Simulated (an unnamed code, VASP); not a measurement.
## Two plane-wave programs on AsP

```
P As
1.0
     3.16900    0.00000    0.00000
    -1.58450    2.74443    0.00000
     0.00000    0.00000   28.00000
P As
1 1
Direct
  0.33333 0.66667 0.52532
  0.66667 0.33333 0.47468
```

Alike in both runs: task single point; functional PBE; dispersion D3(BJ); k mesh 9 × 9 × 1; occupations gaussian, width 0.02 eV; no spin polarisation.

|  | VASP | unnamed code |
| --- | --- | --- |
| version | VASP 6.6.1 | unnamed code |
| potentials or method | VASP PAW PBE potentials, release 64 (P, As), cutoff 400 eV | scalar-relativistic, plane waves, PAW |
| valence electrons in the cell | 10 | 20 |

```csv
,VASP,unnamed code,unnamed code less VASP
gap on the k mesh at the Fermi level (eV),0.04,0.04,+0.002
least direct gap on the mesh (eV),2.65,2.64,-0.008
rms of the force components (eV/Å),0.226,0.254,+0.0278
```

Atom by atom the forces differ by 0.028 eV/Å (rms over components). VASP's potentials hold 10 valence electrons a cell and the unnamed code's 20, so a difference there can come from the potentials and not from the codes.

How long it took:

|  | VASP | unnamed code |
| --- | --- | --- |
| wall time | not given | 3.2 s |
| run on | 1 core | 1 thread |
| processor | Intel Xeon 8259CL | Intel Xeon Platinum 8559C (Emerald Rapids) |
| launch command | `mpirun -np 1 vasp_std > vasp.out` | `dft run input.yaml --threads 1 --pin off --max-ram 3072MiB --backend cpu --events-out ev --progress --plain --runs-dir out` |

Each time is that of a single run on a host shared with other jobs, which can slow it. A run may also have computed things that aren't shown. The unnamed code was a development build. These times show the scale of the cost.
